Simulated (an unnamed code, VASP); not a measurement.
# Two plane-wave programs on PtS2

```
CELL_PARAMETERS angstrom
3.54320 0.00000 0.00000
-1.77160 3.06850 0.00000
0.00000 0.00000 5.03880
ATOMIC_POSITIONS crystal
Pt 0.00000 0.00000 0.00000
S 0.66667 0.33333 0.77300
S 0.33333 0.66667 0.22700
```

Alike in both runs: functional HSE06; k mesh 5 × 5 × 3; occupations fermi-dirac, width 0.05 eV; no spin polarisation.

|  | VASP | unnamed code |
| --- | --- | --- |
| version | VASP 6.6.1 | unnamed code |
| potentials or method | VASP PAW PBE potentials, release 64 (Pt, S) | unnamed-code PAW |
| plane-wave cutoff (eV) | 520 | 420 |
| valence electrons in the cell | 22 | 30 |
| task | single point | band structure |

The unnamed code gave:

```
gap on the k mesh at the Fermi level (eV)                     : 1.93
least direct gap on the mesh (eV)                             : 2.20
pressure (GPa)                                                : 7.0
traceless stress, the component that is largest in VASP (GPa) : 0.90
rms of the force components (eV/Å)                            : 0.426
```

Problem. What did VASP give for the same quantities?

Solution. gap on the k mesh at the Fermi level (eV): 1.90; least direct gap on the mesh (eV): 2.19; pressure (GPa): 6.5; traceless stress, the component that is largest in VASP (GPa): 1.04; rms of the force components (eV/Å): 0.407.

Atom by atom the forces differ by 0.018 eV/Å (rms over components). VASP's potentials hold 22 valence electrons a cell and the unnamed code's 30, so a difference there can come from the potentials and not from the codes.

Neither program's run includes spin-orbit coupling. Noted on the unnamed code's run: the k mesh misses the band edges, so the gap on the mesh is wider than the one along the path.

Cost of the runs:

- unnamed code: 71 s of wall time on 2 threads of an AMD EPYC 9R14 (Zen 4), started by `dft run input.yaml --threads 2 --pin off --max-ram 5632MiB --backend cpu --events-out ev --progress --plain --runs-dir out`.

Each run was timed once on a shared host, so it is rough. A time includes anything else that the run computed. The unnamed code was a development build.
